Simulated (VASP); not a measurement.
# PrScO: relaxation of cell and atoms with PBE

Crystal: PrScO.

```
CELL_PARAMETERS angstrom
3.16170 0.00000 0.00000
0.00000 3.16170 0.00000
0.00000 0.00000 5.53498
ATOMIC_POSITIONS crystal
Pr 0.00000 0.00000 0.50000
Sc 0.50000 0.50000 0.00000
O 0.00000 0.00000 0.00000
```

The cell was generated, and may not be a known phase.

* Program: VASP 6.6.1
* Task: relaxation of cell and atoms
* Functional: PBE
* Potentials or basis: VASP PAW PBE potentials, release 64 (Pr_3, Sc_sv, O), 4f in core
* Cutoff: 600 eV
* k mesh: 12 × 12 × 6
* Occupations: gaussian, width 0.1 eV
* Spin: no spin polarisation
* Dipole correction: no
* Further INCAR settings: ALGO = Normal; EDIFF = 1e-07; IBRION = 2; EDIFFG = -0.01; NSW = 100; ISIF = 3

```
Relaxed volume                        : 18.36 Å³/atom
Relaxed cell                          : a = 3.167 Å, b = 3.167 Å, c = 5.493 Å, α = 90.00°, β = 90.00°, γ = 90.00°
Space group after relaxing (to 0.1 Å) : P4/mmm (No. 123)
Energy gained by relaxing             : 0.3 meV/atom
Ionic steps                           : 5
Pressure after relaxing               : 0.1 GPa
Band gap on the k mesh                : zero (bands 14 and 15 overlap by 1.82 eV)
```

The path:
```csv
step,energy change (eV),largest force (eV/Å),pressure (GPa),volume (Å³)
1,0.0000,0.0000,-0.07,55.33
2,-0.0007,0.0000,-0.10,55.27
3,-0.0009,0.0000,-0.12,55.20
4,-0.0009,0.0000,-0.11,55.20
5,-0.0009,0.0000,0.08,55.08
```

Final structure:
```
Pr Sc O
1.0
     3.16662    0.00000    0.00000
     0.00000    3.16662    0.00000
     0.00000    0.00000    5.49276
Pr Sc O
1 1 1
Direct
  0.00000 0.00000 0.50000
  0.50000 0.50000 0.00000
  0.00000 0.00000 0.00000
```

Levels at points of the mesh, in eV from the Fermi level:
| k point | band 12 | band 13 | band 14 | band 15 | band 16 | band 17 |
| --- | --- | --- | --- | --- | --- | --- |
| (0.00, 0.00, 0.00) | -4.35 | -3.10 | -1.40 | 0.06 | 0.80 | 1.71 |
| (0.50, 0.00, 0.00) | -5.03 | -1.41 | -0.22 | 0.39 | 1.80 | 2.44 |
| (0.50, 0.50, 0.00) | -4.33 | -2.81 | -1.49 | -1.49 | 2.99 | 3.08 |
| (0.00, 0.00, 0.50) | -4.40 | -2.12 | -0.86 | -0.65 | 0.02 | 2.18 |
| (0.50, 0.00, 0.50) | -5.73 | -1.63 | -0.40 | 1.99 | 2.30 | 2.42 |
| (0.50, 0.50, 0.50) | -5.10 | -2.38 | 0.28 | 0.28 | 0.83 | 0.83 |

Run time: 5.7 min on 1 thread of Intel(R) Xeon(R) Platinum 8488C (Sapphire Rapids) (shared host), peak memory 0.32 GiB.

Caveat: spin-orbit coupling is left out, which moves the levels of the heavy elements; the 4f electrons are frozen in the core, so they carry no moment and show no levels; the run has no spin polarisation. Spin polarisation is off, so any magnetic state and its effect on volume and gap are missing.
